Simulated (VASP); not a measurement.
Crystal: HfSiO4.

```
Hf Si O
1.0
    -3.32326    3.32326    3.00737
     3.32326   -3.32326    3.00737
     3.32326    3.32326   -3.00737
Hf Si O
2 2 8
Direct
  0.00000 0.00000 0.00000
  0.75000 0.25000 0.50000
  0.25000 0.75000 0.50000
  0.50000 0.50000 0.00000
  0.13473 0.31891 0.81582
  0.06891 0.75309 0.68418
  0.06891 0.38473 0.31582
  0.50309 0.31891 0.18418
  0.68109 0.49691 0.81582
  0.61527 0.93109 0.68418
  0.24691 0.93109 0.31582
  0.68109 0.86527 0.18418
```

Base run:

- Program: VASP 6.6.1
- Functional: r2SCAN
- Potentials or basis: VASP PAW PBE potentials, release 64 (Hf_pv, Si, O)
- Cutoff: 660 eV
- k mesh: 6 × 6 × 6
- Occupations: fermi-dirac, width 0.01 eV
- Spin: no spin polarisation

Its results: band gap on the k mesh 5.83 eV (least direct gap 6.14 eV); pressure -8.4 GPa; largest force 0.090 eV/Å.

The run is repeated on the same cell with these changes: functional from r2SCAN to PBE; cutoff from 660 eV to 600 eV; k mesh from 6 × 6 × 6 to 4 × 4 × 4. What comes out?

Band gap on the k mesh 5.27 eV (least direct gap 5.60 eV); pressure -2.0 GPa; largest force 0.178 eV/Å.

Several settings changed at once.

Caveats: spin-orbit coupling is left out, which moves the levels of the heavy elements; the cell stands under tension (at least some runs); the PAW data sets were made with another functional, which shifts forces and pressure a little (at least some runs).

A k mesh can miss the band edges.

Wall-clock times with 12 atoms in the input: PBE single point, 92 s; r2SCAN single point, 22 min. They ran on one MPI rank of virtual AMD Turin. Launch command: `mpirun -np 1 vasp_std > vasp.out`. This isn't a like-for-like benchmark. The hosts were shared, so the times are rough.
